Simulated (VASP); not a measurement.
# Mg32S31 (a cell with a defect) in VASP: a series of runs

The runs below take Mg32S31 (a cell with a defect) through relaxation of the atoms, with PBEsol.

Program: VASP 6.6.1. These are calculated values, not measurements. Logs are shortened: lines on timing, memory, paths and dates and some standing lists are left out, and cuts for length are marked.

## Step 1: The cell of the first run

The cell holds a defect, 63 atoms: a = 10.364 Å, b = 10.364 Å, c = 10.364 Å, α = 90.00°, β = 90.00°, γ = 90.00°.

## Step 2: Relaxation of the atoms, PBEsol

INCAR reads:

```
PREC = Accurate
ENCUT = 450
EDIFF = 1E-7
ISMEAR = -1
SIGMA = 0.05
LREAL = Auto
LASPH = True
NELM = 120
ALGO = Normal
ISIF = 2
LWAVE = False
LCHARG = False
GGA = PS
IBRION = 2
NSW = 100
EDIFFG = -0.03
ISYM = -1
GGA_COMPAT = False
NELMIN = 4
KPAR = 1
```

KPOINTS reads:

```
explicit points
1
Reciprocal
  0.25000000   0.25000000   0.25000000 1
```

POSCAR reads:

```
Mg32S31
1.0
   10.3639610000      0.0000000000      0.0000000000
    0.0000000000     10.3639610000      0.0000000000
    0.0000000000      0.0000000000     10.3639610000
S Mg
31 32
Direct
    0.2482380000      0.0003250000      0.9978280000
    0.2473230000      0.9994600000      0.5034590000
    0.2502440000      0.4997240000      0.0022880000
    0.7501320000      0.0018130000      0.0012570000
    0.7484670000      0.0015010000      0.5043220000
    0.7538810000      0.4988180000      0.0002690000
    0.7539810000      0.5029160000      0.5021660000
    0.9991350000      0.2506700000      0.0023370000
    0.0020490000      0.2485750000      0.5000290000
    0.0014180000      0.7508750000      0.9984880000
    0.0047030000      0.7499470000      0.5004180000
    0.4961210000      0.2507710000      0.0009660000
    0.4975240000      0.2500920000      0.4990940000
    0.5001190000      0.7497960000      0.9986680000
    0.5013290000      0.7510580000      0.4972400000
    0.9999950000      0.0012760000      0.2487370000
    0.9998920000      0.9999380000      0.7494160000
    0.9991700000      0.5044810000      0.2507420000
    0.9996370000      0.5015910000      0.7493010000
    0.4980500000      0.0016760000      0.2522550000
    0.5016720000      0.9971150000      0.7521990000
    0.5005440000      0.5017250000      0.2475790000
    0.4987180000      0.5000740000      0.7510480000
    0.2501360000      0.2500690000      0.2463190000
    0.2522560000      0.2521180000      0.7512000000
    0.2488900000      0.7482920000      0.2503080000
    0.2488140000      0.7516400000      0.7483770000
    0.7499090000      0.2522760000      0.2511970000
    0.7498320000      0.2493690000      0.7496350000
    0.7551720000      0.7495260000      0.2473450000
    0.7474910000      0.7508020000      0.7519280000
    0.0027020000      0.0004890000      0.0016340000
    0.0017450000      0.0007970000      0.4971700000
    0.0021350000      0.4994150000      0.0001050000
    0.9993010000      0.5001700000      0.5006370000
    0.5005360000      0.9990200000      0.0018040000
    0.5028570000      0.9990560000      0.5007250000
    0.5011630000      0.4995140000      0.9993760000
    0.5000640000      0.5009880000      0.4993980000
    0.2491480000      0.2465020000      0.0000030000
    0.2477000000      0.2499900000      0.5008990000
    0.2507550000      0.7519260000      0.0019200000
    0.2518300000      0.7516080000      0.4993680000
    0.7495470000      0.2487440000      0.9990490000
    0.7480840000      0.2519260000      0.5000780000
    0.7524830000      0.7500580000      0.9996920000
    0.7491450000      0.7458910000      0.4974960000
    0.2494300000      0.9975560000      0.2542150000
    0.2500230000      0.0035580000      0.7473270000
    0.2481080000      0.5027750000      0.2500590000
    0.2507240000      0.4995790000      0.7528120000
    0.7475630000      0.0014900000      0.2481000000
    0.7529840000      0.0027150000      0.7515100000
    0.7498210000      0.5022760000      0.2491640000
    0.7479000000      0.4990790000      0.7477230000
    0.9998290000      0.2498260000      0.2493530000
    0.0010330000      0.2501920000      0.7491630000
    0.9976530000      0.7501170000      0.2473470000
    0.9990450000      0.7484620000      0.7484450000
    0.5002370000      0.2520680000      0.2507320000
    0.5007620000      0.2504160000      0.7491930000
    0.4996010000      0.7526270000      0.2499960000
    0.4978190000      0.7536220000      0.7490320000
```

Potentials or basis: VASP PAW PBE potentials, release 64 (S, Mg).

The run is started by

```console
$ cat potpaw_PBE.64/S/POTCAR potpaw_PBE.64/Mg/POTCAR > POTCAR
$ mpirun -np 4 vasp_std > vasp.out
```

OUTCAR:

```text
PREC = Accurate
   ENCUT = 450
   EDIFF = 1E-7
   ISMEAR = -1
   LREAL = Auto
   LASPH = True
   NELM = 120
   ISIF = 2
   GGA = PS
   IBRION = 2
   NSW = 100
   EDIFFG = -0.03
   ISYM = -1
   NELMIN = 4

 ion  position               nearest neighbor table
   1  0.248  0.000  0.998-  32 2.55  40 2.55  42 2.57  49 2.60  36 2.62  48 2.66
   2  0.247  0.999  0.503-  49 2.53  33 2.55  43 2.57  48 2.58  41 2.60  37 2.65
   3  0.250  0.500  0.002-  50 2.57  34 2.57  51 2.59  38 2.60  42 2.61  40 2.62
   4  0.750  0.002  0.001-  52 2.56  44 2.56  36 2.59  53 2.59  46 2.61  32 2.62
   5  0.748  0.002  0.504-  37 2.55  53 2.56  45 2.60  33 2.63  47 2.65  52 2.66
   6  0.754  0.499  0.000-  34 2.57  54 2.58  44 2.59  46 2.60  55 2.62  38 2.62
[... 48 lines left out ...]
                            50 3.65  37 3.65  39 3.66
  44  0.750  0.249  0.999-   4 2.56  29 2.58   8 2.59   6 2.59  28 2.61  12 2.63  53 3.62  52 3.64
                            61 3.65  36 3.66
  45  0.748  0.252  0.500-  28 2.58  29 2.59   5 2.60  13 2.60   7 2.60   9 2.63  55 3.63  61 3.64
                            39 3.64  60 3.64  37 3.65
  46  0.752  0.750  1.000-  30 2.57  31 2.57  10 2.58   6 2.60   4 2.61  14 2.62  58 3.61  54 3.64
                            59 3.65
  47  0.749  0.746  0.497-   7 2.52  15 2.57  30 2.59  31 2.64  11 2.65   5 2.65  54 3.61  39 3.62
                            35 3.63  55 3.64  62 3.64  58 3.65
  48  0.249  0.998  0.254-  20 2.58   2 2.58  26 2.58  16 2.59  24 2.62   1 2.66  33 3.60  43 3.60
                            62 3.63  42 3.65
  49  0.250  0.004  0.747-   2 2.53  25 2.58  17 2.59   1 2.60  21 2.61  27 2.61  41 3.61  57 3.63
                            40 3.63  61 3.65  63 3.65  33 3.65
  50  0.248  0.503  0.250-  26 2.54   3 2.57  18 2.58  22 2.62  24 2.62  34 3.63  42 3.64  58 3.65
                            43 3.65
  51  0.251  0.500  0.753-  25 2.56  23 2.57   3 2.59  19 2.60  27 2.61  34 3.63  38 3.64
  52  0.748  0.001  0.248-   4 2.56  20 2.59  28 2.60  30 2.61  16 2.62   5 2.66  36 3.62  44 3.64
                            62 3.64  37 3.65  60 3.65
  53  0.753  0.003  0.752-  29 2.56  17 2.56   5 2.56   4 2.59  21 2.61  31 2.61  44 3.62  57 3.63

  54  0.750  0.502  0.249-  30 2.56   6 2.58  22 2.58  18 2.58  28 2.59   7 2.62  47 3.61  58 3.63
                            46 3.64  38 3.65
  55  0.748  0.499  0.748-   7 2.55  23 2.58  29 2.59  19 2.61  31 2.61   6 2.62  45 3.63  61 3.63
                            39 3.64  47 3.64  38 3.65  35 3.65
  56  1.000  0.250  0.249-   8 2.56  16 2.58  28 2.59  24 2.59   9 2.60  18 2.64  33 3.64  32 3.64
                            40 3.65  34 3.66
  57  0.001  0.250  0.749-   9 2.58  17 2.59  29 2.60  25 2.60  19 2.61   8 2.62  41 3.63  53 3.63
                            49 3.63  35 3.65  40 3.66
  58  0.998  0.750  0.247-  30 2.51  18 2.55  10 2.58  16 2.60  26 2.60  11 2.62  46 3.61  54 3.63
                            32 3.64  50 3.65  34 3.65  42 3.65  47 3.65
  59  0.999  0.748  0.748-  19 2.56  11 2.57  27 2.59  10 2.59  17 2.61  31 2.61  35 3.64  46 3.65

  60  0.500  0.252  0.251-  13 2.57  28 2.59  22 2.59  12 2.59  24 2.59  20 2.60  45 3.64  39 3.65
                            52 3.65  38 3.66
  61  0.501  0.250  0.749-  25 2.58  29 2.58  23 2.59  13 2.59  12 2.61  21 2.63  55 3.63  45 3.64
                            49 3.65  44 3.65
  62  0.500  0.753  0.250-  15 2.56  20 2.58  26 2.60  22 2.60  14 2.60  30 2.65  36 3.62  48 3.63
                            52 3.64  42 3.64  47 3.64  43 3.64  37 3.64
  63  0.498  0.754  0.749-  21 2.52  27 2.58  14 2.59  31 2.59  15 2.61  23 2.63  37 3.62  43 3.63
                            49 3.65  36 3.65

IMPORTANT INFORMATION: All symmetrisations will be switched off!
NOSYMM: (Re-)initialisation of all symmetry stuff for point group C_1.

----------------------------------------------------------------------------------------

                                     Primitive cell

  volume of cell :    1113.2105

  direct lattice vectors                    reciprocal lattice vectors
    10.363961000  0.000000000  0.000000000     0.096488206  0.000000000  0.000000000
     0.000000000 10.363961000  0.000000000     0.000000000  0.096488206  0.000000000
     0.000000000  0.000000000 10.363961000     0.000000000  0.000000000  0.096488206

  length of vectors
    10.363961000 10.363961000 10.363961000     0.096488206  0.096488206  0.096488206

  position of ions in fractional coordinates (direct lattice)
     0.248238000  0.000325000  0.997828000
     0.247323000  0.999460000  0.503459000
     0.250244000  0.499724000  0.002288000
     0.750132000  0.001813000  0.001257000
     0.748467000  0.001501000  0.504322000
     0.753881000  0.498818000  0.000269000
[... 55 lines left out ...]
     0.499601000  0.752627000  0.249996000
     0.497819000  0.753622000  0.749032000

  ion indices of the primitive-cell ions
   primitive index   ion index
                 1           1
                 2           2
                 3           3
                 4           4
                 5           5
                 6           6
[... 55 lines left out ...]
                62          62
                63          63

----------------------------------------------------------------------------------------

 KPOINTS: explicit points

Read explicit list of k-points.

 Found      1 k-points:

 Following reciprocal coordinates:
            Coordinates               Weight
  0.250000  0.250000  0.250000      1.000000
   k-points           NKPTS =      1   k-points in BZ     NKDIM =      1   number of bands    NBANDS=    160
   number of dos      NEDOS =    301   number of ions     NIONS =     63
   total plane-waves  NPLWV = 373248
   dimension x,y,z NGX =    72 NGY =   72 NGZ =   72
   dimension x,y,z NGXF=   144 NGYF=  144 NGZF=  144
   ions per type =              31  32
   NGX,Y,Z   is equivalent  to a cutoff of  11.55, 11.55, 11.55 a.u.
   NGXF,Y,Z  is equivalent  to a cutoff of  23.10, 23.10, 23.10 a.u.
 SYSTEM =  unknown system
   PREC   = accura    normal or accurate (medium, high low for compatibility)
   ISTART =      0    job   : 0-new  1-cont  2-samecut
   ICHARG =      2    charge: 1-file 2-atom 10-const
   ISPIN  =      1    spin polarized calculation?
   LNONCOLLINEAR =      F non collinear calculations
   LSORBIT =      F    spin-orbit coupling
   LASPH  =      T    aspherical Exc in radial PAW
   ENCUT  =  450.0 eV  33.07 Ry    5.75 a.u.  17.93 17.93 17.93*2*pi/ulx,y,z
   NELM   =    120;   NELMIN=  4; NELMDL= -5     # of ELM steps
   EDIFF  = 0.1E-06   stopping-criterion for ELM
   LREAL  =      T    real-space projection
   EDIFFG = -.3E-01   stopping-criterion for IOM
   NSW    =    100    number of steps for IOM
   IBRION =      2    ionic relax: 0-MD 1-quasi-New 2-CG
   NFREE  =      1    steps in history (QN), initial steepest desc. (CG)
   ISIF   =      2    stress and relaxation
   ISYM   =     -1    0-nonsym 1-usesym 2-fastsym
   POTIM  = 0.5000    time-step for ionic-motion
   TEBEG  =    0.0;   TEEND  =   0.0 temperature during run
   PSTRESS=    0.0 pullay stress
   NELECT =     250.0000    total number of electrons
   NUPDOWN=      -1.0000    fix difference up-down
   EMIN   =  10.00;   EMAX   =-10.00  energy-range for DOS
   EFERMI =   0.00;   METHOD = LEGACY
   ISMEAR =    -1;   SIGMA  =   0.05  broadening in eV -4-tet -1-fermi 0-gaus
   EFERMI_NEDOS =   21; number of points for ismear=-14 and -15
   IALGO  =     38    algorithm
   IMIX   =      4    mixing-type and parameters
     AMIX     =   0.40;   BMIX     =  1.00
     AMIX_MAG =   1.60;   BMIX_MAG =  1.00
  volume/ion in A,a.u.               =      17.67       119.24
  Fermi-wavevector in a.u.,A,eV,Ry     =   0.995090  1.880448 13.472547  0.990204
  Thomas-Fermi vector in A             =   2.127086
   LORBIT       =      0    0 simple, 1 ext, 2 COOP (PROOUT), +10 PAW based schemes
   GGA     = PS    functional components
   LHFCALC =     F    Hartree Fock is set to
   AEXX    =    0.0000 exact exchange contribution
   IVDW    =     0    specifies the selected vdW correction
   LEPSILON=     F    determine dielectric tensor
   LRPA    =     F    only Hartree local field effects (RPA)
 conjugate gradient relaxation of ions
 non-spin polarized calculation
  energy-cutoff  :      450.00
  volume of cell :     1113.21
 maximum number of plane-waves:     24159
 NGX is ok and might be reduce to    72

--------------------------------------- Ionic step        1  -------------------------------------------

 number of electron     249.9999992 magnetization

 Free energy of the ion-electron system (eV)
  ---------------------------------------------------
  ext. energy  EPLUGINS =         0.00000000
  ---------------------------------------------------
  free energy    TOTEN  =      -281.51807680 eV

  energy without entropy =     -281.51807543  energy(sigma->0) =     -281.51807612

------------------------ aborting loop because EDIFF is reached ----------------------------------------

  FORCE on cell =-STRESS in cart. coord.  units (eV):
  Direction    XX          YY          ZZ          XY          YZ          ZX
  --------------------------------------------------------------------------------------
  -------------------------------------------------------------------------------------
  Total       -2.6812911     -2.6891861     -2.6537904     -1.9963385     -2.1324231     -2.1336976
  in kB       -3.8590219     -3.8703847     -3.8194417     -2.8732106     -3.0690690     -3.0709034
  external PRESSURE =      -3.8496161 kB  Pullay stress =       0.0000000 kB
[... 569 lines left out ...]
--------------------------------------- Ionic step        7  -------------------------------------------

 number of electron     249.9999959 magnetization

 Free energy of the ion-electron system (eV)
  ---------------------------------------------------
  ext. energy  EPLUGINS =         0.00000000
  ---------------------------------------------------
  free energy    TOTEN  =      -281.79401822 eV

  energy without entropy =     -281.79401817  energy(sigma->0) =     -281.79401820

 E-fermi :   6.0144     XC(G=0):  -9.8116

 val. band max:        5.1120145188   @ k =   0.2500   0.2500   0.2500
 cond. band min:       6.9678208155   @ k =   0.2500   0.2500   0.2500
 fundamental gap:      1.8558062967
 Fermi energy:         6.0144328072

 k-point     1 :       0.2500    0.2500    0.2500
  band No.  band energies     occupation
      1      -8.9361      2.00000
      2      -8.5760      2.00000
      3      -8.5748      2.00000
      4      -8.5221      2.00000
      5      -8.2558      2.00000
      6      -8.2547      2.00000
[... 129 lines left out ...]
    136       8.2953      0.00000
    137       8.3314      0.00000
 [bands above 137 left out]

------------------------ aborting loop because EDIFF is reached ----------------------------------------

  FORCE on cell =-STRESS in cart. coord.  units (eV):
  Direction    XX          YY          ZZ          XY          YZ          ZX
  --------------------------------------------------------------------------------------
  -------------------------------------------------------------------------------------
  Total       -4.2808042     -4.2700177     -4.2358080     -2.0882412     -2.0921642     -2.0983781
  in kB       -6.1611054     -6.1455810     -6.0963450     -3.0054806     -3.0111268     -3.0200700
  external PRESSURE =      -6.1343438 kB  Pullay stress =       0.0000000 kB
[... 78 lines left out ...]
  FREE ENERGIE OF THE ION-ELECTRON SYSTEM (eV)
  ---------------------------------------------------
  free  energy   TOTEN  =      -281.7940182248 eV

  energy  without entropy=     -281.7940181679  energy(sigma->0) =     -281.79401820

 reached required accuracy - stopping structural energy minimisation
```

Wall time 12 min (4 MPI ranks of Intel Xeon Platinum 8259CL at 2.50GHz (Skylake/Cascade Lake), shared host); peak memory 0.35 GiB.

Results:

- Free energy: -281.7940 eV
- Energy gained by relaxing: 4.4 meV/atom
- Ionic steps: 7
- Pressure after relaxing: -0.6 GPa
- Largest force after relaxing: 0.025 eV/Å
- Band gap on the k mesh: 1.86 eV

Forces on the atoms (eV/Å):
```
S   -0.009  0.001 -0.011
S    0.012  0.002 -0.001
S   -0.016  0.014 -0.012
S    0.002  0.013  0.001
S    0.011 -0.009 -0.006
S    0.000 -0.004  0.000
S    0.006  0.000  0.001
S    0.007  0.000  0.002
S    0.007  0.005 -0.002
S    0.002  0.005  0.003
S   -0.016  0.014  0.011
S    0.007 -0.002  0.006
S   -0.001 -0.005 -0.001
S   -0.010 -0.006  0.021
S    0.000 -0.002  0.000
S    0.001 -0.006  0.003
S   -0.009  0.004  0.006
S   -0.003 -0.005  0.008
S    0.002 -0.006  0.003
S   -0.003 -0.009 -0.008
S   -0.012  0.004 -0.015
S    0.023 -0.002  0.003
S    0.013  0.008  0.000
S    0.004 -0.003 -0.001
S   -0.001 -0.010  0.004
S   -0.004  0.014 -0.006
S    0.016 -0.009  0.001
S    0.003  0.004  0.014
S   -0.010  0.006 -0.003
S    0.000 -0.001  0.010
S    0.002 -0.004  0.004
Mg  -0.002 -0.001  0.002
Mg   0.003  0.001 -0.005
Mg   0.003  0.007  0.001
Mg  -0.014  0.001 -0.004
Mg  -0.001  0.010 -0.010
Mg  -0.023 -0.001 -0.005
Mg  -0.018  0.004  0.004
Mg   0.010  0.006  0.001
Mg   0.004  0.013  0.002
Mg   0.001 -0.010 -0.001
Mg  -0.011 -0.004  0.006
Mg  -0.005  0.011  0.000
Mg  -0.003 -0.001 -0.008
Mg   0.011  0.012 -0.002
Mg  -0.003  0.005  0.006
Mg  -0.007 -0.006  0.006
Mg   0.008 -0.004  0.008
Mg  -0.003 -0.001 -0.021
Mg  -0.008  0.005 -0.012
Mg  -0.003 -0.001 -0.009
Mg   0.008 -0.011 -0.015
Mg   0.002  0.002 -0.003
Mg   0.001 -0.012  0.008
Mg  -0.001 -0.005 -0.003
Mg   0.011  0.001  0.001
Mg   0.001  0.004  0.000
Mg   0.005 -0.006  0.007
Mg   0.006  0.000  0.010
Mg   0.003 -0.007 -0.006
Mg   0.004 -0.013  0.002
Mg  -0.003 -0.009  0.004
Mg  -0.004  0.000  0.000
```

Stress tensor (GPa, compression positive):
```
-0.62 -0.30 -0.30
-0.30 -0.61 -0.30
-0.30 -0.30 -0.61
```

The path:
| step | energy change (eV) | largest force (eV/Å) | pressure (GPa) |
| --- | --- | --- | --- |
| 1 | 0.0000 | 0.4626 | -0.38 |
| 2 | -0.1439 | 0.3010 | -0.46 |
| 3 | -0.2290 | 0.1511 | -0.54 |
| 4 | -0.2520 | 0.1187 | -0.56 |
| 5 | -0.2694 | 0.0783 | -0.60 |
| 6 | -0.2745 | 0.0387 | -0.61 |
| 7 | -0.2759 | 0.0245 | -0.61 |

Levels at points of the mesh, in eV from the valence-band top:
| k point | band 121 | band 122 | band 123 | band 124 | band 125 | band 126 | band 127 | band 128 | band 129 | band 130 |
| --- | --- | --- | --- | --- | --- | --- | --- | --- | --- | --- |
| (0.25, 0.25, 0.25) | -1.89 | -1.82 | -1.62 | -1.61 | 0.00 | 1.86 | 1.86 | 1.86 | 2.17 | 2.53 |

Caveat: the PAW data sets were made with another functional, which shifts forces and pressure a little.

(Part 1 of 2 ends here.)
